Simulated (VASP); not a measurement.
## I: relaxation of cell and atoms with PBEsol

The system is I.

```
I
1.0
     6.21588    0.00000    0.00000
    -3.10794    5.38311    0.00000
     0.00000    0.00000    3.05335
I
3
Direct
  0.00000 0.00000 0.00000
  0.33333 0.66667 0.50000
  0.66667 0.33333 0.50000
```

* Program: VASP 6.6.1
* Task: relaxation of cell and atoms
* Functional: PBEsol
* Potentials or basis: VASP PAW PBE potentials, release 64 (I)
* Cutoff: 500 eV
* k mesh: 3 × 3 × 6
* Occupations: gaussian, width 0.1 eV
* Spin: no spin polarisation
* Dipole correction: no
* Further INCAR settings: ALGO = Normal; EDIFF = 1e-07; IBRION = 2; EDIFFG = -0.04; NSW = 90; ISIF = 3

* Relaxed volume: 45.27 Å³/atom
* Relaxed cell: a = 7.425 Å, b = 7.425 Å, c = 2.844 Å, α = 90.00°, β = 90.00°, γ = 120.00°
* Space group after relaxing (to 0.1 Å): P6/mmm (No. 191)
* Energy gained by relaxing: 121.2 meV/atom
* Ionic steps: 7
* Pressure after relaxing: 0.0 GPa
* Band gap on the k mesh: zero (an odd number of electrons rules out a gap without spin polarisation)

Stress tensor (GPa, compression positive):
```
 0.04  0.00  0.00
 0.00  0.04  0.00
 0.00  0.00 -0.12
```

The path:
| step | energy change (eV) | largest force (eV/Å) | pressure (GPa) | volume (Å³) |
| --- | --- | --- | --- | --- |
| 1 | 0.0000 | 0.0000 | 0.82 | 102.17 |
| 2 | -0.0402 | 0.0000 | 0.40 | 104.75 |
| 3 | -0.1872 | 0.0000 | -0.35 | 112.54 |
| 4 | -0.3544 | 0.0000 | 0.50 | 128.10 |
| 5 | -0.3526 | 0.0000 | 0.81 | 130.08 |
| 6 | -0.3582 | 0.0000 | -0.51 | 140.08 |
| 7 | -0.3637 | 0.0000 | -0.01 | 135.80 |

Final structure:
```
I
1.0
     7.42479    0.00000    0.00000
    -3.71240    6.43006    0.00000
     0.00000    0.00000    2.84442
I
3
Direct
  0.00000 0.00000 0.00000
  0.33333 0.66667 0.50000
  0.66667 0.33333 0.50000
```

Levels at points of the mesh, in eV from the Fermi level:
| k point | band 8 | band 9 | band 10 | band 11 | band 12 | band 13 |
| --- | --- | --- | --- | --- | --- | --- |
| (0.00, 0.00, 0.00) | -2.12 | -2.12 | 3.58 | 3.65 | 3.77 | 3.78 |
| (0.00, 0.00, 0.50) | -1.00 | -0.68 | -0.68 | -0.30 | -0.30 | 4.97 |

Run time: 3.5 min on 1 thread of Intel Xeon 8481C, on a shared host, peak memory 0.23 GiB.

Caveat: the k points lie up to 0.37 Å⁻¹ apart in the final cell, too coarse for converged energies and pressures of a metal; the volume moved by over 15 % at a fixed basis, so the end points are rough; the PAW data sets were made with another functional, which shifts forces and pressure a little; spin-orbit coupling is left out, which moves the levels of the heavy elements; an odd number of electrons without spin polarisation forces a metal; a magnetic or distorted state may lie lower.
